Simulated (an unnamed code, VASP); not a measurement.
## Na in VASP and in the unnamed code

```
Na
1.0
     3.72731    0.00000    0.00000
    -1.86365    3.22794    0.00000
     0.00000    0.00000   12.09361
Na
4
Direct
  0.00000 0.00000 0.00000
  0.00000 0.00000 0.50000
  0.33333 0.66667 0.25000
  0.66667 0.33333 0.75000
```

Alike in both runs: functional PBEsol; k mesh 12 × 12 × 4; occupations gaussian, width 0.1 eV; no spin polarisation.

The unnamed code relaxed the structure, and its values are those at the end. VASP's run is a single point on that final structure, the one shown.

```csv
,VASP,unnamed code
version,VASP 6.6.1,unnamed code
potentials or method,"VASP PAW PBE potentials, release 64 (Na_pv)","scalar-relativistic, plane waves, PAW"
plane-wave cutoff (eV),520,420
valence electrons in the cell,28,36
```

|  | VASP | unnamed code | unnamed code less VASP |
| --- | --- | --- | --- |
| gap on the k mesh at the Fermi level (eV) | none | none | - |
| pressure (GPa) | 0.0 | 0.0 | 0.00 |

VASP's potentials were made for PBE, not for PBEsol. A gap of «none» marks a metal or a gap that the smearing closes. VASP's potentials hold 28 valence electrons a cell and the unnamed code's 36, so a difference there can come from the potentials and not from the codes.

Time and hardware:

|  | VASP | unnamed code |
| --- | --- | --- |
| wall time | not given | 26 s |
| run on | 1 core | 1 thread |
| processor | Intel Xeon 6975P-C (Granite Rapids) | Arm Neoverse V2 |
| launch command | `mpirun -np 1 vasp_std > vasp.out` | `dft run input.yaml --threads 1 --pin off --max-ram 2560MiB --backend cpu --events-out ev --progress --plain --runs-dir out` |

Each run was timed once on a shared host, so it is rough. The unnamed code's time covers its whole relaxation, of 4 steps. The unnamed code was a development build.
